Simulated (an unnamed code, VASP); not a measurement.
**TaF in VASP and in the unnamed code**

```xyz
2
Lattice="0.0000 2.4009 2.4009 2.4009 0.0000 2.4009 2.4009 2.4009 0.0000" Properties=species:S:1:pos:R:3 pbc="T T T"
Ta    0.0000    0.0000    0.0000
F     2.4009    2.4009    2.4009
```

Alike in both runs: functional PBE; k mesh 7 × 7 × 7; occupations gaussian, width 0.2 eV; no spin polarisation.

The unnamed code relaxed the structure, and its values are those at the end. VASP's run is a single point on that final structure, the one shown.

```csv
,VASP,unnamed code
version,VASP 6.6.1,unnamed code
potentials or method,"VASP PAW PBE potentials, release 64 (Ta_pv, F)","scalar-relativistic, plane waves, PAW"
plane-wave cutoff (eV),600,420
valence electrons in the cell,18,20
```

```csv
,VASP,unnamed code,unnamed code less VASP
gap on the k mesh at the Fermi level (eV),none,none,-
pressure (GPa),0.0,0.1,+0.10
```

A gap of «none» marks a metal or a gap that the smearing closes. VASP's potentials hold 18 valence electrons a cell and the unnamed code's 20, so a difference there can come from the potentials and not from the codes.

Neither program's run includes spin-orbit coupling.

How long it took:

|  | VASP | unnamed code |
| --- | --- | --- |
| wall time | not given | 2.8 s |
| run on | 1 core | 1 thread |
| processor | Intel Xeon Platinum 8375C (Ice Lake) | Arm Neoverse V2 |
| launch command | `mpirun -np 1 vasp_std > vasp.out` | `dft run input.yaml --threads 1 --pin off --max-ram 2560MiB --backend cpu --events-out ev --progress --plain --runs-dir out` |

Each run was timed once on a host shared with other jobs, which can slow it. The unnamed code's time covers its whole relaxation, of 4 steps. The unnamed code was a development build.
